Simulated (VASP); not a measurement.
A run of VASP 6.6.1 is set up as follows.

Contents of INCAR:

```
SYSTEM = Ho2O
PREC     = Accurate       ! precision mode
ENCUT    = 600            ! plane-wave cutoff, eV
EDIFF    = 1E-6           ! SCF threshold, eV
ISMEAR   = 0              ! smearing method
SIGMA    = 0.2            ! smearing width, eV
LREAL    = .False.        ! projectors in reciprocal space
LASPH    = .True.         ! aspherical terms in the spheres
NELM     = 200            ! most SCF steps
ALGO     = Normal         ! electronic algorithm
ISIF     = 2              ! what is computed and relaxed
LWAVE    = .False.        ! write WAVECAR
LCHARG   = .False.        ! write CHGCAR
GGA      = PE             ! functional
NBANDS   = 19             ! bands
GGA_COMPAT= .False.      
LMAXMIX  = 6              ! l up to which the mixer works
```

File KPOINTS:

```
Automatic mesh
0
Gamma
  5 5 5
  0 0 0
```

The input POSCAR:

```
Ho2O
1.0
    3.4988987383      0.0000000000      0.0000000000
   -1.7494493691      3.0301351926      0.0000000000
    0.0000000000      0.0000000000      5.6329176154
Ho O
2 1
Direct
    0.3333333333      0.6666666667      0.7636117467
    0.6666666667      0.3333333333      0.2363882533
    0.0000000000      0.0000000000      0.0000000000
```

Potentials or basis: VASP PAW PBE potentials, release 64 (Ho_3, O), 4f in core.

Run with:

```bash
$ cat potpaw_PBE.64/Ho_3/POTCAR potpaw_PBE.64/O/POTCAR > POTCAR
$ mpirun -np 1 vasp_std > vasp.out
```

**Question.** Estimate the largest force.

**Answer.** 0.061 eV/Å.

**Question.** Estimate the band gap on the k mesh.

**Answer.** Zero (bands 12 and 13 overlap by 0.75 eV).

**Question.** Predict the pressure.

**Answer.** 1.0 GPa.

Stress tensor (GPa, compression positive):
```
0.99 0.00 0.00
0.00 0.99 0.00
0.00 0.00 0.89
```

Caveat: the k points lie up to 0.41 Å⁻¹ apart, too coarse for converged energies and pressures of a metal; spin-orbit coupling is left out, which moves the levels of the heavy elements; the 4f electrons are frozen in the core, so they carry no moment and show no levels; the run has no spin polarisation. Spin polarisation is off, so any magnetic state and its effect on volume and gap are missing.

Cost: the PBE single point behind this (3 atoms in its input) took 53 s of wall time on one MPI rank of Intel Xeon 8259CL. The host was shared, so the time is rough.
